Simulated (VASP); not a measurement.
# Cr in VASP: single point with PBE

Aim: the single point of Cr with PBE.

All numbers are computed with VASP 6.6.1; they aren't measurements. Logs are shortened: lines on timing, memory, paths and dates and some standing lists are left out, and cuts for length are marked.

## Step 1: The cell of the first run

The cell holds a slab with vacuum, 6 atoms: a = 3.811 Å, b = 3.811 Å, c = 25.050 Å, α = 90.00°, β = 90.00°, γ = 90.00°.

## Step 2: Single point, PBE

INCAR reads:

```
ALGO = Normal
DIPOL = 0.5 0.5 0.687
EDIFF = 1E-6
ENCUT = 400
GGA = PE
GGA_COMPAT = False
IDIPOL = 3
ISIF = 2
ISMEAR = 1
LASPH = True
LCHARG = False
LDIPOL = True
LREAL = False
LWAVE = False
NBANDS = 45
NELM = 120
NELMDL = -8
PREC = Accurate
SIGMA = 0.1
```

KPOINTS reads:

```
k-points
0
Gamma
  10 10 1
```

POSCAR reads:

```
Cr
1.0
    3.8111205900      0.0000000000      0.0000000000
    0.0000000000      3.8111205900      0.0000000000
    0.0000000000      0.0000000000     25.0497571115
Cr
6
Direct
    0.5000000000      0.0000000000      0.6307519662
    0.0000000000      0.5000000000      0.6269760995
    0.5000000000      0.5000000000      0.6859310599
    0.0000000000      1.0000000000      0.6869582539
    0.5000000000      0.0000000000      0.7454960076
    0.0000000000      0.5000000000      0.7439034479
```

Potentials or basis: VASP PAW PBE potentials, release 64 (Cr_pv).

On the command line:

```sh
cat potpaw_PBE.64/Cr_pv/POTCAR > POTCAR
mpirun -np 1 vasp_std > vasp.out
```

OUTCAR:

```text
EDIFF = 1E-6
   ENCUT = 400
   GGA = PE
   ISIF = 2
   ISMEAR = 1
   LASPH = True
   LREAL = False
   NELM = 120
   NELMDL = -8
   PREC = Accurate

 ion  position               nearest neighbor table
   1  0.500  0.000  0.631-   3 2.35   3 2.35   4 2.37   4 2.37   2 2.70   2 2.70   2 2.70   2 2.70
                             5 2.87
   2  0.000  0.500  0.627-   3 2.41   3 2.41   4 2.43   4 2.43   1 2.70   1 2.70   1 2.70   1 2.70
                             6 2.93
   3  0.500  0.500  0.686-   1 2.35   1 2.35   6 2.40   6 2.40   2 2.41   2 2.41   5 2.42   5 2.42
                             4 2.69   4 2.69   4 2.69   4 2.69
   4  0.000  0.000  0.687-   1 2.37   1 2.37   6 2.38   6 2.38   5 2.40   5 2.40   2 2.43   2 2.43
                             3 2.69   3 2.69   3 2.69   3 2.69
   5  0.500  0.000  0.745-   4 2.40   4 2.40   3 2.42   3 2.42   6 2.70   6 2.70   6 2.70   6 2.70
                             1 2.87
   6  0.000  0.500  0.744-   4 2.38   4 2.38   3 2.40   3 2.40   5 2.70   5 2.70   5 2.70   5 2.70
                             2 2.93

  LATTYP: Found a simple tetragonal cell.
 ALAT       =     3.8111205900
 C/A-ratio  =     6.5728062180

  Lattice vectors:

 A1 = (   3.8111205900,   0.0000000000,   0.0000000000)
 A2 = (   0.0000000000,   3.8111205900,   0.0000000000)
 A3 = (   0.0000000000,   0.0000000000,  25.0497571115)

Analysis of symmetry for initial positions (statically):
=====================================================================
 Subroutine PRICEL returns:
 Original cell was already a primitive cell.

 Routine SETGRP: Setting up the symmetry group for a
 simple tetragonal supercell.

 Subroutine GETGRP returns: Found  4 space group operations
 (whereof  4 operations were pure point group operations)
 out of a pool of 16 trial point group operations.

The static configuration has the point symmetry C_2v.

Analysis of symmetry for dynamics (positions and initial velocities):
=====================================================================
 Subroutine PRICEL returns:
 Original cell was already a primitive cell.

 Routine SETGRP: Setting up the symmetry group for a
 simple tetragonal supercell.

 Subroutine GETGRP returns: Found  4 space group operations
 (whereof  4 operations were pure point group operations)
 out of a pool of 16 trial point group operations.

The dynamic configuration has the point symmetry C_2v.

 Subroutine INISYM returns: Found  4 space group operations
 (whereof  4 operations are pure point group operations),
 and found     1 'primitive' translations

----------------------------------------------------------------------------------------

                                     Primitive cell

  volume of cell :     363.8387

  direct lattice vectors                    reciprocal lattice vectors
     3.811120590  0.000000000  0.000000000     0.262390018  0.000000000  0.000000000
     0.000000000  3.811120590  0.000000000     0.000000000  0.262390018  0.000000000
     0.000000000  0.000000000 25.049757111     0.000000000  0.000000000  0.039920547

  length of vectors
     3.811120590  3.811120590 25.049757111     0.262390018  0.262390018  0.039920547

  position of ions in fractional coordinates (direct lattice)
     0.500000000  0.000000000  0.630751966
     0.000000000  0.500000000  0.626976099
     0.500000000  0.500000000  0.685931060
     0.000000000  0.000000000  0.686958254
     0.500000000  0.000000000  0.745496008
     0.000000000  0.500000000  0.743903448

  ion indices of the primitive-cell ions
   primitive index   ion index
                 1           1
                 2           2
                 3           3
                 4           4
                 5           5
                 6           6

----------------------------------------------------------------------------------------

 KPOINTS: k-points

Automatic generation of k-mesh.
 Grid dimensions read from file:
 generate k-points for:   10   10    1

 Generating k-lattice:

  Cartesian coordinates                     Fractional coordinates (reciprocal lattice)
     0.026239002  0.000000000  0.000000000     0.100000000  0.000000000  0.000000000
     0.000000000  0.026239002  0.000000000     0.000000000  0.100000000  0.000000000
     0.000000000  0.000000000  0.039920547     0.000000000  0.000000000  1.000000000

  Length of vectors
     0.026239002  0.026239002  0.039920547

  Shift w.r.t. Gamma in fractional coordinates (k-lattice)
     0.000000000  0.000000000  0.000000000

 Subroutine IBZKPT returns following result:
 ===========================================

 Found     36 irreducible k-points:

 Following reciprocal coordinates:
            Coordinates               Weight
  0.000000  0.000000  0.000000      1.000000
  0.100000  0.000000  0.000000      2.000000
  0.000000  0.100000  0.000000      2.000000
  0.200000  0.000000  0.000000      2.000000
  0.000000  0.200000  0.000000      2.000000
  0.300000  0.000000  0.000000      2.000000
[... 16 lines left out ...]
 -0.200000  0.300000  0.000000      4.000000
  0.400000  0.200000  0.000000      4.000000
 [... further k-points ...]
   k-points           NKPTS =     36   k-points in BZ     NKDIM =     36   number of bands    NBANDS=     45
   number of dos      NEDOS =    301   number of ions     NIONS =      6
   total plane-waves  NPLWV = 131712
   dimension x,y,z NGX =    28 NGY =   28 NGZ =  168
   dimension x,y,z NGXF=    56 NGYF=   56 NGZF=  336
   ions per type =               6
   NGX,Y,Z   is equivalent  to a cutoff of  12.21, 12.21, 11.15 a.u.
   NGXF,Y,Z  is equivalent  to a cutoff of  24.43, 24.43, 22.30 a.u.
 SYSTEM =  unknown system
   PREC   = accura    normal or accurate (medium, high low for compatibility)
   ISTART =      0    job   : 0-new  1-cont  2-samecut
   ICHARG =      2    charge: 1-file 2-atom 10-const
   ISPIN  =      1    spin polarized calculation?
   LNONCOLLINEAR =      F non collinear calculations
   LSORBIT =      F    spin-orbit coupling
   LASPH  =      T    aspherical Exc in radial PAW
   ENCUT  =  400.0 eV  29.40 Ry    5.42 a.u.   6.21  6.21 40.85*2*pi/ulx,y,z
   NELM   =    120;   NELMIN=  2; NELMDL= -8     # of ELM steps
   EDIFF  = 0.1E-05   stopping-criterion for ELM
   LREAL  =      F    real-space projection
   EDIFFG = 0.1E-04   stopping-criterion for IOM
   NSW    =      0    number of steps for IOM
   IBRION =     -1    ionic relax: 0-MD 1-quasi-New 2-CG
   NFREE  =      0    steps in history (QN), initial steepest desc. (CG)
   ISIF   =      2    stress and relaxation
   ISYM   =      2    0-nonsym 1-usesym 2-fastsym
   POTIM  = 0.5000    time-step for ionic-motion
   TEBEG  =    0.0;   TEEND  =   0.0 temperature during run
   PSTRESS=    0.0 pullay stress
   NELECT =      72.0000    total number of electrons
   NUPDOWN=      -1.0000    fix difference up-down
   EMIN   =  10.00;   EMAX   =-10.00  energy-range for DOS
   EFERMI =   0.00;   METHOD = LEGACY
   ISMEAR =     1;   SIGMA  =   0.10  broadening in eV -4-tet -1-fermi 0-gaus
   EFERMI_NEDOS =   21; number of points for ismear=-14 and -15
   IALGO  =     38    algorithm
   IMIX   =      4    mixing-type and parameters
     AMIX     =   0.40;   BMIX     =  1.00
     AMIX_MAG =   1.60;   BMIX_MAG =  1.00
  volume/ion in A,a.u.               =      60.64       409.22
  Fermi-wavevector in a.u.,A,eV,Ry     =   0.954002  1.802803 12.382936  0.910120
  Thomas-Fermi vector in A             =   2.082709
   LORBIT       =      0    0 simple, 1 ext, 2 COOP (PROOUT), +10 PAW based schemes
   GGA     = PE    functional components
   LHFCALC =     F    Hartree Fock is set to
   AEXX    =    0.0000 exact exchange contribution
   IVDW    =     0    specifies the selected vdW correction
   LEPSILON=     F    determine dielectric tensor
   LRPA    =     F    only Hartree local field effects (RPA)
 non-spin polarized calculation
 Methfessel and Paxton  Order N= 1 SIGMA  =   0.10
  energy-cutoff  :      400.00
  volume of cell :      363.84
 maximum number of plane-waves:      6652
 NGX is ok and might be reduce to    28
   NGX = 13   NGY = 13   NGZ = 81

 dipolmoment           0.000000      0.000000     -0.003308 electrons x Angstroem

 number of electron      71.9999912 magnetization

 dipolmoment           0.000000      0.000000      0.001156 electrons x Angstroem

 Free energy of the ion-electron system (eV)
  ---------------------------------------------------
  ext. energy  EPLUGINS =         0.00000000
  ---------------------------------------------------
  free energy    TOTEN  =       -49.86640344 eV

  energy without entropy =      -49.87203758  energy(sigma->0) =      -49.86828149

 E-fermi :  -1.2705     XC(G=0):  -3.5143

 val. band max:       -1.2725348504   @ k =   0.5000   0.2000   0.0000
 cond. band min:      -1.2544653606   @ k =   0.3000   0.1000   0.0000
 fundamental gap:      0.0180694898
 Fermi energy:        -1.2704974382

 k-point     1 :       0.0000    0.0000    0.0000
  band No.  band energies     occupation
      1     -44.8533      2.00000
      2     -44.8512      2.00000
      3     -44.6627      2.00000
      4     -44.4729      2.00000
      5     -44.4646      2.00000
      6     -44.3952      2.00000
[... 37 lines left out ...]
     44       0.5159     -0.00000
     45       0.7137     -0.00000

 k-point     2 :       0.1000    0.0000    0.0000
  band No.  band energies     occupation
      1     -44.8439      2.00000
      2     -44.8402      2.00000
      3     -44.6621      2.00000
      4     -44.5060      2.00000
      5     -44.4816      2.00000
      6     -44.4335      2.00000
[... 37 lines left out ...]
     44       0.2957     -0.00000
     45       0.4644     -0.00000

 k-point     3 :       0.0000    0.1000    0.0000
  band No.  band energies     occupation
      1     -44.8422      2.00000
      2     -44.8418      2.00000
      3     -44.6622      2.00000
      4     -44.5117      2.00000
      5     -44.4742      2.00000
      6     -44.4326      2.00000
[... 997 lines left out ...]
     44      -0.2663     -0.00000
     45      -0.2316     -0.00000

 k-point    24 :       0.4000    0.2000    0.0000
  band No.  band energies     occupation
      1     -44.8321      2.00000
      2     -44.7743      2.00000
      3     -44.7015      2.00000
      4     -44.6853      2.00000
      5     -44.5978      2.00000
      6     -44.4605      2.00000
[... 37 lines left out ...]
     44      -0.2691     -0.00000
     45      -0.1245     -0.00000

 [... further k-points ...]

------------------------ aborting loop because EDIFF is reached ----------------------------------------

 vacuum level on the upper side and lower side of the slab       (xc-potential included)         0.002        -0.012

  FORCE on cell =-STRESS in cart. coord.  units (eV):
  Direction    XX          YY          ZZ          XY          YZ          ZX
  --------------------------------------------------------------------------------------
  -------------------------------------------------------------------------------------
  Total       -1.7823766     -1.7876756     -2.5515898      0.0000000      0.0000000      0.0000000
  in kB       -7.8487618     -7.8720964    -11.2360211      0.0000000      0.0000000      0.0000000
  external PRESSURE =      -8.9856264 kB  Pullay stress =       0.0000000 kB

 VOLUME and BASIS-vectors are now :
 -----------------------------------------------------------------------------
  energy-cutoff  :      400.00
  volume of cell :      363.84
      direct lattice vectors                 reciprocal lattice vectors
     3.811120590  0.000000000  0.000000000     0.262390018  0.000000000  0.000000000
     0.000000000  3.811120590  0.000000000     0.000000000  0.262390018  0.000000000
     0.000000000  0.000000000 25.049757111     0.000000000  0.000000000  0.039920547

 POSITION                                       TOTAL-FORCE (eV/Angst)
 -----------------------------------------------------------------------------------
      1.90556      0.00000     15.80018         0.000000      0.000000     -0.001238
      0.00000      1.90556     15.70560         0.000000      0.000000      0.581606
      1.90556      1.90556     17.18241         0.000000      0.000000      0.119161
      0.00000      0.00000     17.20814         0.000000      0.000000     -0.013020
      1.90556      0.00000     18.67449         0.000000      0.000000     -0.347573
      0.00000      1.90556     18.63460         0.000000      0.000000     -0.338935
 -----------------------------------------------------------------------------------
    total drift:                                0.000000      0.000000     -0.001019

  FREE ENERGIE OF THE ION-ELECTRON SYSTEM (eV)
  ---------------------------------------------------
  free  energy   TOTEN  =       -49.8664034389 eV

  energy  without entropy=      -49.8720375773  energy(sigma->0) =      -49.86828149

 vacuum level on the upper side and lower side of the slab         3.076         3.062
```

It took 20 min on 1 thread of Oxide Virtual Turin-like, shared host; peak memory 0.48 GiB.

What came out:

```
Free energy            : -49.8664 eV
Largest force          : 0.582 eV/Å
Band gap on the k mesh : zero (bands 36 and 37 overlap by 0.45 eV)
```

Forces in eV/Å, atoms in the order of the input:
```
Cr   0.000  0.000 -0.001
Cr   0.000  0.000  0.582
Cr   0.000  0.000  0.119
Cr   0.000  0.000 -0.013
Cr   0.000  0.000 -0.348
Cr   0.000  0.000 -0.339
```

Levels at points of the mesh, in eV from the Fermi level:
```csv
k point,band 32,band 33,band 34,band 35,band 36,band 37,band 38,band 39,band 40,band 41
"(0.00, 0.00, 0.00)",-0.83,-0.48,-0.31,-0.04,0.04,0.27,0.27,0.99,0.99,1.02
"(0.50, 0.00, 0.00)",-1.62,-0.49,-0.42,-0.41,-0.34,-0.29,-0.22,0.06,0.08,0.58
"(0.00, 0.50, 0.00)",-1.62,-0.49,-0.42,-0.41,-0.35,-0.29,-0.22,0.06,0.08,0.58
"(0.50, 0.50, 0.00)",-1.39,-1.11,-1.10,0.06,0.09,0.10,0.10,0.34,0.44,0.83
```

Caveat: the run has no spin polarisation. Spin polarisation is off, so any magnetic state and its effect on volume and gap are missing.
